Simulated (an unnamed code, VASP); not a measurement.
# HfH4S4: VASP beside the unnamed code

```
Hf S H
1.0
    12.53000    0.00000    0.00000
     0.00000   12.53000    0.00000
     0.00000    0.00000   13.25000
Hf S H
1 4 4
Direct
  0.50001 0.50002 0.50013
  0.60721 0.61853 0.60490
  0.39281 0.38151 0.60490
  0.61853 0.39282 0.39537
  0.38150 0.60722 0.39537
  0.64089 0.53400 0.66065
  0.35914 0.46604 0.66065
  0.53399 0.35914 0.33962
  0.46603 0.64091 0.33962
```

Alike in both runs: task single point; functional PBE; k mesh 1 × 1 × 1; occupations gaussian, width 0.01 eV; non-collinear spin, spin-orbit coupling.

```csv
,VASP,unnamed code
version,VASP 6.6.1,unnamed code
potentials or method,"VASP PAW PBE potentials, release 64 (Hf_pv, S, H)","plane waves, PAW"
plane-wave cutoff (eV),520,420
valence electrons in the cell,38,54
```

|  | VASP | unnamed code | unnamed code less VASP |
| --- | --- | --- | --- |
| rms of the force components (eV/Å) | 0.100 | 0.090 | -0.0101 |

VASP's potentials hold 38 valence electrons a cell and the unnamed code's 54, so a difference there can come from the potentials and not from the codes. The unnamed code's warnings: structure snapped to symmetry, xc potential rough in thin density.

Cost of the runs:

|  | VASP | unnamed code |
| --- | --- | --- |
| wall time | not given | 36 s |
| run on | 1 core | 2 threads |
| processor | Intel Xeon Platinum 8488C (Sapphire Rapids) | Arm Neoverse V1 |
| launch command | `mpirun -np 1 vasp_ncl > vasp.out` | `dft run input.yaml --threads 2 --pin off --max-ram 5120MiB --backend cpu --events-out ev --progress --plain --runs-dir out` |

Each run was timed once on a shared host, so it is rough. A time includes anything else that the run computed. The unnamed code was a development build. These times show the scale of the cost.
